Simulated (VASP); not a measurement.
# WS2 in VASP: single point with LDA

Aim: the single point of WS2 with LDA.

Program: VASP 6.6.1. These are calculated values, not measurements. Logs are shortened: lines on timing, memory, paths and dates and some standing lists are left out, and cuts for length are marked.

## 1. The cell of the first run

The cell holds a slab with vacuum, 3 atoms: a = 3.126 Å, b = 3.126 Å, c = 24.853 Å, α = 90.00°, β = 90.00°, γ = 120.00°.

## 2. Single point, LDA

INCAR reads:

```
PREC = Accurate
ENCUT = 400
EDIFF = 1E-6
ISMEAR = 0
SIGMA = 0.04
LREAL = F
LASPH = T
NELM = 120
ALGO = Normal
ISIF = 2
LWAVE = F
LCHARG = T
LDIPOL = T
IDIPOL = 3
DIPOL = 0.5 0.5 0.653
LELF = T
LVHAR = T
LVACPOTAV = T
NBANDS = 20
GGA_COMPAT = F
NELMDL = -8
```

KPOINTS reads:

```
regular mesh
0
Gamma
  12 12 1
```

POSCAR reads:

```
WS2
1.0
    3.1258061386      0.0000000000      0.0000000000
   -1.5629030693      2.7070275233      0.0000000000
    0.0000000000      0.0000000000     24.8530832871
S W
2 1
Direct
    0.3333333333      0.6666666667      0.5891217848
    0.3333333333      0.6666666667      0.7161202705
    1.0000000000      0.0000000000      0.6533767528
```

Potentials or basis: VASP PAW LDA potentials, release 64 (S, W_sv).

The run is started by

```bash
$ cat potpaw_LDA.64/S/POTCAR potpaw_LDA.64/W_sv/POTCAR > POTCAR
$ mpirun -np 1 vasp_std > vasp.out
```

OUTCAR:

```text
PREC = Accurate
   ENCUT = 400
   EDIFF = 1E-6
   ISMEAR = 0
   LREAL = F
   LASPH = T
   NELM = 120
   ISIF = 2
   NELMDL = -8

 ion  position               nearest neighbor table
   1  0.333  0.667  0.589-   3 2.41   3 2.41   3 2.41
   2  0.333  0.667  0.716-   3 2.39   3 2.39   3 2.39
   3  0.000  0.000  0.653-   2 2.39   2 2.39   2 2.39   1 2.41   1 2.41   1 2.41

  LATTYP: Found a hexagonal cell.
 ALAT       =     3.1258061386
 C/A-ratio  =     7.9509355939

  Lattice vectors:

 A1 = (   3.1258061386,   0.0000000000,   0.0000000000)
 A2 = (  -1.5629030693,   2.7070275233,   0.0000000000)
 A3 = (   0.0000000000,   0.0000000000,  24.8530832871)

Analysis of symmetry for initial positions (statically):
=====================================================================
 Subroutine PRICEL returns:
 Original cell was already a primitive cell.

 Routine SETGRP: Setting up the symmetry group for a
 hexagonal supercell.

 Subroutine GETGRP returns: Found  6 space group operations
 (whereof  6 operations were pure point group operations)
 out of a pool of 24 trial point group operations.

The static configuration has the point symmetry C_3v.

Analysis of symmetry for dynamics (positions and initial velocities):
=====================================================================
 Subroutine PRICEL returns:
 Original cell was already a primitive cell.

 Routine SETGRP: Setting up the symmetry group for a
 hexagonal supercell.

 Subroutine GETGRP returns: Found  6 space group operations
 (whereof  6 operations were pure point group operations)
 out of a pool of 24 trial point group operations.

The dynamic configuration has the point symmetry C_3v.

 Subroutine INISYM returns: Found  6 space group operations
 (whereof  6 operations are pure point group operations),
 and found     1 'primitive' translations

----------------------------------------------------------------------------------------

                                     Primitive cell

  volume of cell :     210.2979

  direct lattice vectors                    reciprocal lattice vectors
     3.125806139  0.000000000  0.000000000     0.319917473  0.184704439  0.000000000
    -1.562903069  2.707027523  0.000000000     0.000000000  0.369408878  0.000000000
     0.000000000  0.000000000 24.853083287     0.000000000  0.000000000  0.040236456

  length of vectors
     3.125806139  3.125806139 24.853083287     0.369408878  0.369408878  0.040236456

  position of ions in fractional coordinates (direct lattice)
     0.333333333  0.666666667  0.589121785
     0.333333333  0.666666667  0.716120270
     0.000000000  0.000000000  0.653376753

  ion indices of the primitive-cell ions
   primitive index   ion index
                 1           1
                 2           2
                 3           3

----------------------------------------------------------------------------------------

 KPOINTS: regular mesh

Automatic generation of k-mesh.
 Grid dimensions read from file:
 generate k-points for:   12   12    1

 Generating k-lattice:

  Cartesian coordinates                     Fractional coordinates (reciprocal lattice)
     0.026659789  0.015392037  0.000000000     0.083333333  0.000000000  0.000000000
     0.000000000  0.030784073  0.000000000     0.000000000  0.083333333  0.000000000
     0.000000000  0.000000000  0.040236456     0.000000000  0.000000000  1.000000000

  Length of vectors
     0.030784073  0.030784073  0.040236456

  Shift w.r.t. Gamma in fractional coordinates (k-lattice)
     0.000000000  0.000000000  0.000000000

 Subroutine IBZKPT returns following result:
 ===========================================

 Found     19 irreducible k-points:

 Following reciprocal coordinates:
            Coordinates               Weight
  0.000000  0.000000  0.000000      1.000000
  0.083333  0.000000  0.000000      6.000000
  0.166667  0.000000  0.000000      6.000000
  0.250000  0.000000  0.000000      6.000000
  0.333333  0.000000  0.000000      6.000000
  0.416667  0.000000  0.000000      6.000000
[... 11 lines left out ...]
  0.333333  0.250000  0.000000     12.000000
  0.333333  0.333333  0.000000      2.000000
   k-points           NKPTS =     19   k-points in BZ     NKDIM =     19   number of bands    NBANDS=     20
   number of dos      NEDOS =    301   number of ions     NIONS =      3
   total plane-waves  NPLWV =  64800
   dimension x,y,z NGX =    20 NGY =   20 NGZ =  162
   dimension x,y,z NGXF=    40 NGYF=   40 NGZF=  324
   ions per type =               2   1
   NGX,Y,Z   is equivalent  to a cutoff of  10.64, 10.64, 10.84 a.u.
   NGXF,Y,Z  is equivalent  to a cutoff of  21.27, 21.27, 21.67 a.u.
 SYSTEM =  unknown system
   PREC   = accura    normal or accurate (medium, high low for compatibility)
   ISTART =      0    job   : 0-new  1-cont  2-samecut
   ICHARG =      2    charge: 1-file 2-atom 10-const
   ISPIN  =      1    spin polarized calculation?
   LNONCOLLINEAR =      F non collinear calculations
   LSORBIT =      F    spin-orbit coupling
   LASPH  =      T    aspherical Exc in radial PAW
   ENCUT  =  400.0 eV  29.40 Ry    5.42 a.u.   5.10  5.10 40.53*2*pi/ulx,y,z
   NELM   =    120;   NELMIN=  2; NELMDL= -8     # of ELM steps
   EDIFF  = 0.1E-05   stopping-criterion for ELM
   LREAL  =      F    real-space projection
   EDIFFG = 0.1E-04   stopping-criterion for IOM
   NSW    =      0    number of steps for IOM
   IBRION =     -1    ionic relax: 0-MD 1-quasi-New 2-CG
   NFREE  =      0    steps in history (QN), initial steepest desc. (CG)
   ISIF   =      2    stress and relaxation
   ISYM   =      2    0-nonsym 1-usesym 2-fastsym
   POTIM  = 0.5000    time-step for ionic-motion
   TEBEG  =    0.0;   TEEND  =   0.0 temperature during run
   PSTRESS=    0.0 pullay stress
   NELECT =      26.0000    total number of electrons
   NUPDOWN=      -1.0000    fix difference up-down
   EMIN   =  10.00;   EMAX   =-10.00  energy-range for DOS
   EFERMI =   0.00;   METHOD = LEGACY
   ISMEAR =     0;   SIGMA  =   0.04  broadening in eV -4-tet -1-fermi 0-gaus
   EFERMI_NEDOS =   21; number of points for ismear=-14 and -15
   IALGO  =     38    algorithm
   IMIX   =      4    mixing-type and parameters
     AMIX     =   0.40;   BMIX     =  1.00
     AMIX_MAG =   1.60;   BMIX_MAG =  1.00
  volume/ion in A,a.u.               =      70.10       473.05
  Fermi-wavevector in a.u.,A,eV,Ry     =   0.815557  1.541179  9.049685  0.665133
  Thomas-Fermi vector in A             =   1.925666
   LORBIT       =      0    0 simple, 1 ext, 2 COOP (PROOUT), +10 PAW based schemes
   GGA     = CA    functional components
   LHFCALC =     F    Hartree Fock is set to
   AEXX    =    0.0000 exact exchange contribution
   IVDW    =     0    specifies the selected vdW correction
   LEPSILON=     F    determine dielectric tensor
   LRPA    =     F    only Hartree local field effects (RPA)
 non-spin polarized calculation
 Gauss-broadening in eV      SIGMA  =   0.04
  energy-cutoff  :      400.00
  volume of cell :      210.30
 maximum number of plane-waves:      3861
   NGX = 11   NGY = 11   NGZ = 81

 dipolmoment           0.000000      0.000000     -0.001113 electrons x Angstroem

 number of electron      26.0000007 magnetization

 dipolmoment           0.000000      0.000000      0.001045 electrons x Angstroem

 Free energy of the ion-electron system (eV)
  ---------------------------------------------------
  ext. energy  EPLUGINS =         0.00000000
  ---------------------------------------------------
  free energy    TOTEN  =       -26.14082689 eV

  energy without entropy =      -26.14082689  energy(sigma->0) =      -26.14082689

 E-fermi :  -2.3114     XC(G=0):  -3.2346

 val. band max:       -2.7226120507   @ k =   0.3333   0.3333   0.0000
 cond. band min:      -0.7736395305   @ k =   0.1667   0.1667   0.0000
 fundamental gap:      1.9489725201
 Fermi energy:        -2.3114320085

 k-point     1 :       0.0000    0.0000    0.0000
  band No.  band energies     occupation
      1     -76.1972      2.00000
      2     -40.7519      2.00000
      3     -40.5245      2.00000
      4     -40.5245      2.00000
      5     -17.5683      2.00000
      6     -15.9008      2.00000
[... 12 lines left out ...]
     19       2.8008      0.00000
     20       3.1084      0.00000

 k-point     2 :       0.0833    0.0000    0.0000
  band No.  band energies     occupation
      1     -76.1957      2.00000
      2     -40.7467      2.00000
      3     -40.5528      2.00000
      4     -40.5310      2.00000
      5     -17.4445      2.00000
      6     -15.8542      2.00000
[... 12 lines left out ...]
     19       2.9443      0.00000
     20       3.4098      0.00000

 k-point     3 :       0.1667    0.0000    0.0000
  band No.  band energies     occupation
      1     -76.1915      2.00000
      2     -40.7328      2.00000
      3     -40.6293      2.00000
      4     -40.5488      2.00000
      5     -17.0917      2.00000
      6     -15.7217      2.00000
[... 12 lines left out ...]
     19       3.3563      0.00000
     20       3.9005      0.00000

 k-point     4 :       0.2500    0.0000    0.0000
  band No.  band energies     occupation
      1     -76.1859      2.00000
      2     -40.7325      2.00000
      3     -40.7135      2.00000
      4     -40.5730      2.00000
      5     -16.5653      2.00000
      6     -15.5259      2.00000
[... 314 lines left out ...]
 k-point    18 :       0.3333    0.2500    0.0000
  band No.  band energies     occupation
      1     -76.1726      2.00000
      2     -40.8629      2.00000
      3     -40.7406      2.00000
      4     -40.6681      2.00000
      5     -15.0073      2.00000
      6     -14.8948      2.00000
[... 12 lines left out ...]
     19       5.1489      0.00000
     20       6.4008      0.00000

 k-point    19 :       0.3333    0.3333    0.0000
  band No.  band energies     occupation
      1     -76.1718      2.00000
      2     -40.8297      2.00000
      3     -40.7909      2.00000
      4     -40.6655      2.00000
      5     -14.9229      2.00000
      6     -14.8243      2.00000
[... 12 lines left out ...]
     19       4.5365      0.00000
     20       6.5609      0.00000

------------------------ aborting loop because EDIFF is reached ----------------------------------------

  FORCE on cell =-STRESS in cart. coord.  units (eV):
  Direction    XX          YY          ZZ          XY          YZ          ZX
  --------------------------------------------------------------------------------------
  -------------------------------------------------------------------------------------
  Total       -0.2879919     -0.2879919     -1.0126293      0.0000000      0.0000000      0.0000000
  in kB       -2.1940970     -2.1940970     -7.7148255      0.0000000      0.0000000      0.0000000
  external PRESSURE =      -4.0343398 kB  Pullay stress =       0.0000000 kB

 VOLUME and BASIS-vectors are now :
 -----------------------------------------------------------------------------
  energy-cutoff  :      400.00
  volume of cell :      210.30
      direct lattice vectors                 reciprocal lattice vectors
     3.125806139  0.000000000  0.000000000     0.319917473  0.184704439  0.000000000
    -1.562903069  2.707027523  0.000000000     0.000000000  0.369408878  0.000000000
     0.000000000  0.000000000 24.853083287     0.000000000  0.000000000  0.040236456

 POSITION                                       TOTAL-FORCE (eV/Angst)
 -----------------------------------------------------------------------------------
     -0.00000      1.80469     14.64149        -0.000000     -0.000000      0.618236
     -0.00000      1.80469     17.79780        -0.000000      0.000000      0.001173
      0.00000      0.00000     16.23843         0.000000     -0.000000     -0.619409
 -----------------------------------------------------------------------------------
    total drift:                               -0.000001      0.000000      0.000891

  FREE ENERGIE OF THE ION-ELECTRON SYSTEM (eV)
  ---------------------------------------------------
  free  energy   TOTEN  =       -26.1408268940 eV

  energy  without entropy=      -26.1408268940  energy(sigma->0) =      -26.14082689

 vacuum level on the upper side and lower side of the slab         3.195         3.173
```

Run time: 53 s. Hardware: 1 thread of Intel Xeon Platinum 8559C (Emerald Rapids), shared host; peak memory 0.22 GiB.

What came out:

```yaml
Free_energy: -26.1408 eV
Largest_force: 0.619 eV/Å
Band_gap_on_the_k_mesh: 1.95 eV (least direct gap 2.04 eV)
```

Forces on the atoms (eV/Å):
```
S    0.000  0.000  0.618
S    0.000  0.000  0.001
W    0.000  0.000 -0.619
```

Levels at points of the mesh, in eV from the valence-band top:
```csv
k point,band 9,band 10,band 11,band 12,band 13,band 14,band 15,band 16,band 17,band 18
"(0.00, 0.00, 0.00)",-2.78,-2.27,-1.48,-1.48,-0.24,3.01,3.01,3.21,3.21,5.20
"(0.50, 0.00, 0.00)",-4.50,-3.39,-2.22,-1.08,-0.94,3.08,3.44,4.06,4.85,5.25
```

Caveat: spin-orbit coupling is left out, which moves the levels of the heavy elements.
